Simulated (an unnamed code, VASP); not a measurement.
**Li2Se in VASP and in the unnamed code**

```
CELL_PARAMETERS angstrom
0.00000 2.99352 2.99352
2.99352 0.00000 2.99352
2.99352 2.99352 0.00000
ATOMIC_POSITIONS crystal
Se 0.00000 0.00000 0.00000
Li 0.25000 0.25000 0.25000
Li 0.75000 0.75000 0.75000
```

Alike in both runs: task single point; functional PBE; k mesh 6 × 6 × 6; no spin polarisation.

```csv
,VASP,unnamed code
version,VASP 6.6.1,unnamed code
potentials or method,"VASP PAW PBE potentials, release 64 (Se, Li_sv)",plane waves
plane-wave cutoff (eV),750,420
occupations,"methfessel-paxton of order 1, width 0.418 eV","cold, width 0.5 eV"
valence electrons in the cell,12,22
```

The unnamed code gave:

- gap on the k mesh at the Fermi level (eV): 2.97
- pressure (GPa): 0.3

Estimate VASP's values.

gap on the k mesh at the Fermi level (eV): 2.97; pressure (GPa): 0.2.

VASP's potentials hold 12 valence electrons a cell and the unnamed code's 22, so a difference there can come from the potentials and not from the codes.

Time and hardware:

- unnamed code: 0.85 s of wall time on 4 threads of an Arm Neoverse N1, started by `dft run input.yaml --threads 4 --pin off --max-ram 3686MiB --backend cpu --events-out ev --progress --plain --runs-dir out`.

Each run was timed once on a shared host, so it is rough. A run may also have computed things that aren't shown. The unnamed code was a development build. These times show the scale of the cost.
